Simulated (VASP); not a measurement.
Input of a VASP 6.6.1 run:

The input INCAR:

```
  PREC = Accurate
  ENCUT = 500
  EDIFF = 1E-8
  ISMEAR = 0
  SIGMA = 0.01
  LREAL = F
  LASPH = T
  NELM = 120
  ALGO = Normal
  ISIF = 2
  LWAVE = F
  LCHARG = F
  GGA = PE
  NBANDS = 16
  IBRION = 8
  NSW = 1
  LEPSILON = T
  GGA_COMPAT = F
```

Contents of KPOINTS:

```
Automatic mesh
0
Gamma
  8 8 8
```

POSCAR

```
ZnSe
1.0
    0.0000000000      2.8663633197      2.8663633197
    2.8663633197      0.0000000000      2.8663633197
    2.8663633197      2.8663633197      0.0000000000
Zn Se
1 1
Direct
    0.0000000000      0.0000000000      0.0000000000
    0.2500000000      0.2500000000      0.2500000000
```

Potentials or basis: VASP PAW PBE potentials, release 64 (Zn, Se).

The run is started by

```console
$ cat potpaw_PBE.64/Zn/POTCAR potpaw_PBE.64/Se/POTCAR > POTCAR
$ mpirun -np 1 vasp_std > vasp.out
```

(1) Estimate the electronic dielectric tensor (diagonal).

(2) Estimate the Born charges (mean of the diagonal).

(3) What does it give for the highest phonon frequency at Γ, LO-TO splitting left out?

Results:

(1) 8.05.

(2) Zn +2.14; Se -2.14 e.

(3) 197 cm⁻¹.

Run time: the PBE phonon run behind this took 4.5 min of wall time on one MPI rank of Intel Xeon 8481C. The host was shared, so the time is rough.
